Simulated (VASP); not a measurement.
Here is a VASP 6.6.1 calculation.

INCAR

```
PREC = Accurate
ENCUT = 520
EDIFF = 1E-6
ISMEAR = -1
SIGMA = 0.1
LREAL = F
LASPH = T
NELM = 150
ALGO = Normal
ISIF = 2
LWAVE = F
LCHARG = T
ISPIN = 2
MAGMOM = 7 -7 0 0
LORBIT = 11
LMAXMIX = 6
GGA = PE
LELF = T
LVHAR = T
NBANDS = 35
```

KPOINTS

```
Automatic mesh
0
Gamma
  4 4 3
  0.5 0 0.5
```

File POSCAR:

```
CmAs
1.0
   -2.9007650000     -0.0064360000      2.9343060000
    2.9108890000     -0.0196280000      2.9444300000
   -0.0131920000      6.0028100000     -0.0260640000
Cm As
2 2
Direct
    0.0272120000      0.0155140000      0.5083980000
    0.5223050000      0.5618420000      0.0268670000
    0.0104480000      0.9112090000      0.0003890000
    0.5480640000      0.3724870000      0.4829440000
```

Potentials or basis: VASP PAW PBE potentials, release 64 (Cm, As).

Launch:

```sh
$ cat potpaw_PBE.64/Cm/POTCAR potpaw_PBE.64/As/POTCAR > POTCAR
$ mpirun -np 1 vasp_std > vasp.out
```

Task: Estimate the net moment.

Result: 0.00 μB per cell.

Task: Predict the band gap on the k mesh.

Result: 0.75 eV (least direct gap 1.04 eV).

Stress tensor (GPa, compression positive):
```
21.33 -1.95 -7.29
-1.95 -1.11 -1.46
-7.29 -1.46 16.11
```

Caveat: the magnetic or orbital state may not be the lowest; the stress differs along the axes, from -1 to 21 GPa; spin-orbit coupling is left out, which moves the levels of the heavy elements; a shifted mesh leaves out Γ, where band edges can lie; forces of over 1 eV/Å act on the atoms, so gaps and moduli don't describe the material at rest. A k mesh can miss the band edges.

Run time: the PBE single point behind this (4 atoms in its input) took 5.2 min (wall time) on one MPI rank of Intel Xeon Platinum 8259CL (Skylake/Cascade Lake). The host was shared with other jobs.
